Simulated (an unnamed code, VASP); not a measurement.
# SnO: VASP beside the unnamed code

```
CELL_PARAMETERS angstrom
3.42211 0.00000 0.00000
0.00000 5.78759 0.00000
0.00000 0.00000 4.22197
ATOMIC_POSITIONS crystal
Sn 0.00000 0.23191 0.51314
Sn 0.50000 0.76809 0.01314
O 0.00000 0.89125 0.73686
O 0.50000 0.10875 0.23686
```

Change from the starting cell: strain +0.0200 x Voigt [1, 1, 0, 0, 0, 0], atoms carried along.

Alike in both runs: task single point; functional PBEsol; dispersion D3(BJ); k mesh 8 × 6 × 6; occupations gaussian, width 0.05 eV; no spin polarisation.

|  | VASP | unnamed code |
| --- | --- | --- |
| version | VASP 6.6.1 | unnamed code |
| potentials or method | VASP PAW PBE potentials, release 64 (Sn_d, O) | scalar-relativistic, plane waves, PAW |
| plane-wave cutoff (eV) | 520 | 420 |
| valence electrons in the cell | 40 | 40 |

|  | VASP | unnamed code | unnamed code less VASP |
| --- | --- | --- | --- |
| gap on the k mesh at the Fermi level (eV) | 1.38 | 1.39 | +0.009 |
| least direct gap on the mesh (eV) | 2.09 | 2.10 | +0.010 |
| pressure (GPa) | -7.1 | -7.2 | -0.16 |
| traceless stress, the component that is largest in VASP (GPa) | -1.20 | -1.24 | -0.040 |
| rms of the force components (eV/Å) | 0.383 | 0.412 | +0.0286 |

VASP's potentials were made for PBE, not for PBEsol. Atom by atom the forces differ by 0.030 eV/Å (rms over components).

Time and hardware:

- unnamed code: 22 s of wall time on 1 thread of an Intel Xeon at 2.5 GHz (Skylake/Cascade Lake), started by `dft run input.yaml --threads 1 --pin off --max-ram 2560MiB --backend cpu --events-out ev --progress --plain --runs-dir out`.

Each run was timed once on a host shared with other jobs, which can slow it. A run may also have computed things that aren't shown. The unnamed code was a development build. These times show the scale of the cost.
